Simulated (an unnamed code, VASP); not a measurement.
# One calculation of Bi2Te2O, two programs

The input INCAR:

```
  PREC = Accurate
  ENCUT = 520
  EDIFF = 1E-7
  ISMEAR = 0
  SIGMA = 0.1
  LREAL = F
  LASPH = T
  NELM = 100
  ALGO = Normal
  ISIF = 2
  LWAVE = F
  LCHARG = T
  GGA = PE
  LELF = T
  LVHAR = T
  NBANDS = 59
```

KPOINTS

```
regular mesh
0
Gamma
  2 2 2
```

The input POSCAR:

```
Bi2Te2O
1.0
   -4.4407161977      4.4407161977      0.0000000000
    4.4407161977      4.4407161977      0.0000000000
    2.2203580989     -2.2203580989     -8.3121160172
Bi Te O
4 4 2
Direct
    0.1248986230      1.0000000000      0.2497972460
    0.6248986230      0.5000000000      0.2497972460
    0.3751013770      0.5000000000      0.7502027540
    0.8751013770      1.0000000000      0.7502027540
    0.3400774870      0.0000000000      0.6801549740
    0.8400774870      0.5000000000      0.6801549740
    0.6599225130      0.0000000000      0.3198450260
    0.1599225130      0.5000000000      0.3198450260
    0.0000000000      0.0000000000      0.0000000000
    0.5000000000      0.5000000000      0.0000000000
```

Input for the unnamed code:

```yaml
crystal:
  lattice:
    - [-4.4407161977, 4.4407161977, 0.0]
    - [4.4407161977, 4.4407161977, 0.0]
    - [2.2203580989, -2.2203580989, -8.3121160172]
  atoms:
    - { symbol: Bi, position: [0.124898623, 1.0, 0.249797246] }
    - { symbol: Bi, position: [0.624898623, 0.5, 0.249797246] }
    - { symbol: Bi, position: [0.375101377, 0.5, 0.750202754] }
    - { symbol: Bi, position: [0.875101377, 1.0, 0.750202754] }
    - { symbol: Te, position: [0.340077487, 0.0, 0.680154974] }
    - { symbol: Te, position: [0.840077487, 0.5, 0.680154974] }
    - { symbol: Te, position: [0.659922513, 0.0, 0.319845026] }
    - { symbol: Te, position: [0.159922513, 0.5, 0.319845026] }
    - { symbol: O, position: [0.0, 0.0, 0.0] }
    - { symbol: O, position: [0.5, 0.5, 0.0] }
basis:
  ecutwfc: 420
kpoints:
  mp_grid: { grid: [2, 2, 2] }
hamiltonian:
  xc: pbe
scf:
  occupations: { method: gaussian, width: 0.1 }
  lower_state_search: "off"
output:
  forces: true
  stress: true
  eigenvalues: true
```

Alike in both runs: task single point; functional PBE; k mesh 2 × 2 × 2; occupations gaussian, width 0.1 eV; no spin polarisation.

|  | VASP | unnamed code |
| --- | --- | --- |
| version | VASP 6.6.1 | unnamed code |
| potentials or method | VASP PAW PBE potentials, release 64 (Bi_d, Te, O) | scalar-relativistic, plane waves, PAW |
| plane-wave cutoff (eV) | 520 | 420 |
| valence electrons in the cell | 96 | 136 |

```tsv
	VASP	unnamed code	unnamed code less VASP
gap on the k mesh at the Fermi level (eV)	0.28	0.28	+0.004
least direct gap on the mesh (eV)	0.48	0.48	+0.003
pressure (GPa)	1.2	1.2	-0.02
traceless stress, the component that is largest in VASP (GPa)	-1.03	-1.14	-0.119
rms of the force components (eV/Å)	0.244	0.252	+0.0081
```

Atom by atom the forces differ by 0.020 eV/Å (rms over components). VASP's potentials hold 96 valence electrons a cell and the unnamed code's 136, so a difference there can come from the potentials and not from the codes.

The k mesh is coarse, so the values compare programs but aren't converged. Spin-orbit coupling is off throughout.

How long it took:

- unnamed code: 5.4 s of wall time on 1 thread of an Intel Xeon 6975P-C (Granite Rapids), started by `dft run input.yaml --threads 1 --pin off --max-ram 2560MiB --backend cpu --events-out ev --progress --plain --runs-dir out`.

Each run was timed once on a host shared with other jobs, which can slow it. A run may also have computed things that aren't shown. The unnamed code was a development build.
